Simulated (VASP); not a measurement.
Crystal: In2SbAs.

```
In Sb As
1.0
     4.20274    0.00000    0.00000
     0.00000    4.20274    0.00000
     0.00000    0.00000    5.94357
In Sb As
2 1 1
Direct
  0.50000 0.00000 0.75000
  0.00000 0.50000 0.25000
  0.00000 0.00000 0.50000
  0.50000 0.50000 0.00000
```

| Quantity | Value |
| --- | --- |
| Program | VASP 6.6.1 |
| Task | relaxation of cell and atoms |
| Functional | PBE |
| Potentials or basis | VASP PAW PBE potentials, release 64 (In_d, Sb, As) |
| Cutoff | 500 eV |
| k mesh | 4 × 4 × 4 |
| Occupations | gaussian, width 0.1 eV |
| Spin | no spin polarisation |

At the start: pressure 17.3 GPa; volume 26.25 Å³/atom.

Problem. How do energy, volume and symmetry change on relaxing?

Solution. Over 6 steps the energy falls by 333.8 meV/atom and the volume is 33.14 Å³/atom (+26.3 %); space group P-4m2 (No. 115, to 0.1 Å) before and after.

Step by step:
```csv
step,energy change (eV),largest force (eV/Å),pressure (GPa),volume (Å³)
1,0.0000,1.7127,17.33,104.98
2,-0.9850,0.0587,-4.40,154.29
3,-1.3127,0.4333,-0.19,133.39
4,-1.3125,0.4174,-0.38,134.01
5,-1.3273,0.2432,-0.26,133.42
6,-1.3353,0.0104,-0.04,132.56
```

Final structure:
```
CELL_PARAMETERS angstrom
4.56304 0.00000 0.00000
0.00000 4.56304 0.00000
0.00000 0.00000 6.36650
ATOMIC_POSITIONS crystal
In 0.50000 0.00000 0.76683
In 0.00000 0.50000 0.23317
Sb 0.00000 0.00000 0.50000
As 0.50000 0.50000 0.00000
```

Caveat: the k points lie up to 0.34 Å⁻¹ apart in the final cell; the volume moved by over 15 % at a fixed basis, so the end points are rough.

Timing: the PBE cell relaxation behind this (4 atoms in its input) needed 7 min on one MPI rank of Intel Xeon (Emerald Rapids). Command: `mpirun -np 1 vasp_std > vasp.out`. The host was shared with other jobs, which can slow a run.
